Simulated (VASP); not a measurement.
# Lu (Pm-3m) in VASP: single point with LDA

Aim: the single point of Lu with LDA.

Program: VASP 6.6.1. These are calculated values, not measurements. Logs are shortened: lines on timing, memory, paths and dates and some standing lists are left out, and cuts for length are marked.

### Step 1. The cell of the first run

It takes space group Pm-3m (No. 221, cubic). The conventional cell has a = 2.495 Å, b = 2.495 Å, c = 2.495 Å, α = 90.00°, β = 90.00°, γ = 90.00°. Within 3.3 Å of Lu (site symmetry m-3m) lie 6 Lu at 2.50 Å.

This isn't the form of Lu at room conditions, which is hcp.

### Step 2. Single point, LDA

File INCAR:

```
SYSTEM = Lu
  PREC = Accurate
  ENCUT = 600
  EDIFF = 1E-6
  ISMEAR = -1
  SIGMA = 0.1
  LREAL = .False.
  LASPH = .True.
  NELM = 120
  ALGO = Normal
  ISIF = 2
  LWAVE = .False.
  LCHARG = .True.
  GGA = CA
  LELF = .True.
  LVHAR = .True.
  NBANDS = 18
  GGA_COMPAT = .False.
```

File KPOINTS:

```
Automatic mesh
0
Gamma
  15 15 15
  0 0 0
```

File POSCAR:

```
Lu
1.0
    2.4954131813      0.0000000000      0.0000000000
    0.0000000000      2.4954131813      0.0000000000
    0.0000000000      0.0000000000      2.4954131813
Lu
1
Direct
    0.0000000000      0.0000000000      0.0000000000
```

Potentials or basis: VASP PAW PBE potentials, release 64 (Lu).

The run is started by

```sh
$ cat potpaw_PBE.64/Lu/POTCAR > POTCAR
$ mpirun -np 1 vasp_std > vasp.out
```

OUTCAR:

```text
SYSTEM = Lu
   PREC = Accurate
   ENCUT = 600
   EDIFF = 1E-6
   ISMEAR = -1
   LREAL = .False.
   LASPH = .True.
   NELM = 120
   ISIF = 2
   GGA = CA

 ion  position               nearest neighbor table
   1  0.000  0.000  0.000-

  LATTYP: Found a simple cubic cell.
 ALAT       =     2.4954131813

  Lattice vectors:

 A1 = (   2.4954131813,   0.0000000000,   0.0000000000)
 A2 = (   0.0000000000,   2.4954131813,   0.0000000000)
 A3 = (   0.0000000000,   0.0000000000,   2.4954131813)

Analysis of symmetry for initial positions (statically):
=====================================================================
 Subroutine PRICEL returns:
 Original cell was already a primitive cell.

 Routine SETGRP: Setting up the symmetry group for a
 simple cubic supercell.

 Subroutine GETGRP returns: Found 48 space group operations
 (whereof 48 operations were pure point group operations)
 out of a pool of 48 trial point group operations.

The static configuration has the point symmetry O_h .

Analysis of symmetry for dynamics (positions and initial velocities):
=====================================================================
 Subroutine PRICEL returns:
 Original cell was already a primitive cell.

 Routine SETGRP: Setting up the symmetry group for a
 simple cubic supercell.

 Subroutine GETGRP returns: Found 48 space group operations
 (whereof 48 operations were pure point group operations)
 out of a pool of 48 trial point group operations.

The dynamic configuration has the point symmetry O_h .

 Subroutine INISYM returns: Found 48 space group operations
 (whereof 48 operations are pure point group operations),
 and found     1 'primitive' translations

----------------------------------------------------------------------------------------

                                     Primitive cell

  volume of cell :      15.5392

  direct lattice vectors                    reciprocal lattice vectors
     2.495413181  0.000000000  0.000000000     0.400735240  0.000000000  0.000000000
     0.000000000  2.495413181  0.000000000     0.000000000  0.400735240  0.000000000
     0.000000000  0.000000000  2.495413181     0.000000000  0.000000000  0.400735240

  length of vectors
     2.495413181  2.495413181  2.495413181     0.400735240  0.400735240  0.400735240

  position of ions in fractional coordinates (direct lattice)
     0.000000000  0.000000000  0.000000000

  ion indices of the primitive-cell ions
   primitive index   ion index
                 1           1

----------------------------------------------------------------------------------------

 KPOINTS: Automatic mesh

Automatic generation of k-mesh.
 Grid dimensions read from file:
 generate k-points for:   15   15   15

 Generating k-lattice:

  Cartesian coordinates                     Fractional coordinates (reciprocal lattice)
     0.026715683  0.000000000  0.000000000     0.066666667  0.000000000  0.000000000
     0.000000000  0.026715683  0.000000000     0.000000000  0.066666667  0.000000000
     0.000000000  0.000000000  0.026715683     0.000000000  0.000000000  0.066666667

  Length of vectors
     0.026715683  0.026715683  0.026715683

  Shift w.r.t. Gamma in fractional coordinates (k-lattice)
     0.000000000  0.000000000  0.000000000

 Subroutine IBZKPT returns following result:
 ===========================================

 Found    120 irreducible k-points:

 Following reciprocal coordinates:
            Coordinates               Weight
  0.000000  0.000000  0.000000      1.000000
  0.066667  0.000000  0.000000      6.000000
  0.133333  0.000000  0.000000      6.000000
  0.200000  0.000000  0.000000      6.000000
  0.266667  0.000000  0.000000      6.000000
  0.333333  0.000000  0.000000      6.000000
[... 16 lines left out ...]
  0.266667  0.200000  0.000000     24.000000
  0.333333  0.200000  0.000000     24.000000
 [... further k-points ...]
   k-points           NKPTS =    120   k-points in BZ     NKDIM =    120   number of bands    NBANDS=     18
   number of dos      NEDOS =    301   number of ions     NIONS =      1
   total plane-waves  NPLWV =   8000
   dimension x,y,z NGX =    20 NGY =   20 NGZ =   20
   dimension x,y,z NGXF=    40 NGYF=   40 NGZF=   40
   ions per type =               1
   NGX,Y,Z   is equivalent  to a cutoff of  13.32, 13.32, 13.32 a.u.
   NGXF,Y,Z  is equivalent  to a cutoff of  26.65, 26.65, 26.65 a.u.
 SYSTEM =  Lu
   PREC   = accura    normal or accurate (medium, high low for compatibility)
   ISTART =      0    job   : 0-new  1-cont  2-samecut
   ICHARG =      2    charge: 1-file 2-atom 10-const
   ISPIN  =      1    spin polarized calculation?
   LNONCOLLINEAR =      F non collinear calculations
   LSORBIT =      F    spin-orbit coupling
   LASPH  =      T    aspherical Exc in radial PAW
   ENCUT  =  600.0 eV  44.10 Ry    6.64 a.u.   4.98  4.98  4.98*2*pi/ulx,y,z
   NELM   =    120;   NELMIN=  2; NELMDL= -5     # of ELM steps
   EDIFF  = 0.1E-05   stopping-criterion for ELM
   LREAL  =      F    real-space projection
   EDIFFG = 0.1E-04   stopping-criterion for IOM
   NSW    =      0    number of steps for IOM
   IBRION =     -1    ionic relax: 0-MD 1-quasi-New 2-CG
   NFREE  =      0    steps in history (QN), initial steepest desc. (CG)
   ISIF   =      2    stress and relaxation
   ISYM   =      2    0-nonsym 1-usesym 2-fastsym
   POTIM  = 0.5000    time-step for ionic-motion
   TEBEG  =    0.0;   TEEND  =   0.0 temperature during run
   PSTRESS=    0.0 pullay stress
   NELECT =      25.0000    total number of electrons
   NUPDOWN=      -1.0000    fix difference up-down
   EMIN   =  10.00;   EMAX   =-10.00  energy-range for DOS
   EFERMI =   0.00;   METHOD = LEGACY
   ISMEAR =    -1;   SIGMA  =   0.10  broadening in eV -4-tet -1-fermi 0-gaus
   EFERMI_NEDOS =   21; number of points for ismear=-14 and -15
   IALGO  =     38    algorithm
   IMIX   =      4    mixing-type and parameters
     AMIX     =   0.40;   BMIX     =  1.00
     AMIX_MAG =   1.60;   BMIX_MAG =  1.00
  volume/ion in A,a.u.               =      15.54       104.86
  Fermi-wavevector in a.u.,A,eV,Ry     =   1.918282  3.625027 50.066779  3.679804
  Thomas-Fermi vector in A             =   2.953317
   LORBIT       =      0    0 simple, 1 ext, 2 COOP (PROOUT), +10 PAW based schemes
   GGA     = CA    functional components
   LHFCALC =     F    Hartree Fock is set to
   AEXX    =    0.0000 exact exchange contribution
   IVDW    =     0    specifies the selected vdW correction
   LEPSILON=     F    determine dielectric tensor
   LRPA    =     F    only Hartree local field effects (RPA)
 non-spin polarized calculation
  energy-cutoff  :      600.00
  volume of cell :       15.54
 maximum number of plane-waves:       535
 NGX is ok and might be reduce to    20

 number of electron      24.9999992 magnetization

 Free energy of the ion-electron system (eV)
  ---------------------------------------------------
  ext. energy  EPLUGINS =         0.00000000
  ---------------------------------------------------
  free energy    TOTEN  =        -2.69746371 eV

  energy without entropy =       -2.65886691  energy(sigma->0) =       -2.67816531

 E-fermi :   4.7328     XC(G=0): -14.5358

 val. band max:        4.7321070453   @ k =   0.2000   0.2000   0.0667
 cond. band min:       4.7471377965   @ k =   0.2667   0.2667   0.0667
 fundamental gap:      0.0150307511
 Fermi energy:         4.7327900973

 k-point     1 :       0.0000    0.0000    0.0000
  band No.  band energies     occupation
      1     -51.4947      2.00000
      2     -20.3546      2.00000
      3     -20.3546      2.00000
      4     -20.3546      2.00000
      5      -1.9010      2.00000
      6      -0.4143      2.00000
[... 10 lines left out ...]
     17      16.7476      0.00000
     18      23.6395      0.00000

 k-point     2 :       0.0667    0.0000    0.0000
  band No.  band energies     occupation
      1     -51.4749      2.00000
      2     -20.5759      2.00000
      3     -20.3364      2.00000
      4     -20.3364      2.00000
      5      -1.6805      2.00000
      6      -0.4283      2.00000
[... 10 lines left out ...]
     17      16.7834      0.00000
     18      22.7345      0.00000

 k-point     3 :       0.1333    0.0000    0.0000
  band No.  band energies     occupation
      1     -51.4187      2.00000
      2     -21.1686      2.00000
      3     -20.2847      2.00000
      4     -20.2847      2.00000
      5      -1.1179      2.00000
      6      -0.4656      2.00000
[... 10 lines left out ...]
     17      16.8858      0.00000
     18      21.0150      0.00000

 k-point     4 :       0.2000    0.0000    0.0000
  band No.  band energies     occupation
      1     -51.3350      2.00000
      2     -21.9687      2.00000
      3     -20.2077      2.00000
      4     -20.2077      2.00000
      5      -0.6041      2.00000
      6      -0.5149      2.00000
[... 10 lines left out ...]
     17      17.0401      0.00000
     18      19.4505      0.00000

 k-point     5 :       0.2667    0.0000    0.0000
  band No.  band energies     occupation
      1     -51.2373      2.00000
      2     -22.8042      2.00000
      3     -20.1179      2.00000
      4     -20.1179      2.00000
      5      -0.6325      2.00000
      6      -0.5652      2.00000
[... 10 lines left out ...]
     17      17.2226      0.00000
     18      18.5728      0.00000

 k-point     6 :       0.3333    0.0000    0.0000
  band No.  band energies     occupation
      1     -51.1424      2.00000
      2     -23.5386      2.00000
      3     -20.0306      2.00000
      4     -20.0306      2.00000
      5      -0.6905      2.00000
      6      -0.6081      2.00000
[... 307 lines left out ...]
 k-point    21 :       0.4667    0.1333    0.0000
  band No.  band energies     occupation
      1     -50.9524      2.00000
      2     -24.2514      2.00000
      3     -20.6668      2.00000
      4     -19.8582      2.00000
      5      -0.7418      2.00000
      6      -0.6378      2.00000
[... 10 lines left out ...]
     17      16.0868      0.00000
     18      22.0547      0.00000

 k-point    22 :       0.2000    0.2000    0.0000
  band No.  band energies     occupation
      1     -51.1772      2.00000
      2     -21.8656      2.00000
      3     -21.6928      2.00000
      4     -20.0642      2.00000
      5      -0.5220      2.00000
      6      -0.4603      2.00000
[... 10 lines left out ...]
     17      14.3893      0.00000
     18      21.5176      0.00000

 k-point    23 :       0.2667    0.2000    0.0000
  band No.  band energies     occupation
      1     -51.0808      2.00000
      2     -22.6057      2.00000
      3     -21.6549      2.00000
      4     -19.9765      2.00000
      5      -0.5716      2.00000
      6      -0.5132      2.00000
[... 10 lines left out ...]
     17      14.2739      0.00000
     18      20.4802      0.00000

 k-point    24 :       0.3333    0.2000    0.0000
  band No.  band energies     occupation
      1     -50.9872      2.00000
      2     -23.3227      2.00000
      3     -21.5461      2.00000
      4     -19.8914      2.00000
      5      -0.6432      2.00000
      6      -0.5645      2.00000
[... 10 lines left out ...]
     17      14.4618      0.00000
     18      20.0069      0.00000

 [... further k-points ...]

------------------------ aborting loop because EDIFF is reached ----------------------------------------

  FORCE on cell =-STRESS in cart. coord.  units (eV):
  Direction    XX          YY          ZZ          XY          YZ          ZX
  --------------------------------------------------------------------------------------
  -------------------------------------------------------------------------------------
  Total        6.8034782      6.8034782      6.8034782      0.0000000      0.0000000      0.0000000
  in kB      701.4782063    701.4782063    701.4782063      0.0000000      0.0000000      0.0000000
  external PRESSURE =     701.4782063 kB  Pullay stress =       0.0000000 kB

 VOLUME and BASIS-vectors are now :
 -----------------------------------------------------------------------------
  energy-cutoff  :      600.00
  volume of cell :       15.54
      direct lattice vectors                 reciprocal lattice vectors
     2.495413181  0.000000000  0.000000000     0.400735240  0.000000000  0.000000000
     0.000000000  2.495413181  0.000000000     0.000000000  0.400735240  0.000000000
     0.000000000  0.000000000  2.495413181     0.000000000  0.000000000  0.400735240

 POSITION                                       TOTAL-FORCE (eV/Angst)
 -----------------------------------------------------------------------------------
      0.00000      0.00000      0.00000         0.000000      0.000000      0.000000
 -----------------------------------------------------------------------------------
    total drift:                                0.000000      0.000000      0.000000

  FREE ENERGIE OF THE ION-ELECTRON SYSTEM (eV)
  ---------------------------------------------------
  free  energy   TOTEN  =        -2.6974637129 eV

  energy  without entropy=       -2.6588669089  energy(sigma->0) =       -2.67816531
```

It took 33 s on 1 thread of Intel Xeon 8481C, shared host; peak memory 0.16 GiB.

What came out:

```yaml
Free_energy: -2.6975 eV
Pressure: 70.1 GPa
Band_gap_on_the_k_mesh: zero (an odd number of electrons rules out a gap without spin polarisation)
```

Levels at points of the mesh, in eV from the Fermi level:
```
           k point  band 9  band 10  band 11  band 12  band 13  band 14  band 15  band 16
(0.00, 0.00, 0.00)   -4.96    -4.96    -4.96    -4.84    -2.22    -2.22    12.01    12.01
```

Caveat: the cell stands under pressure; the PAW data sets were made with another functional, which shifts forces and pressure a little; spin-orbit coupling is left out, which moves the levels of the heavy elements.
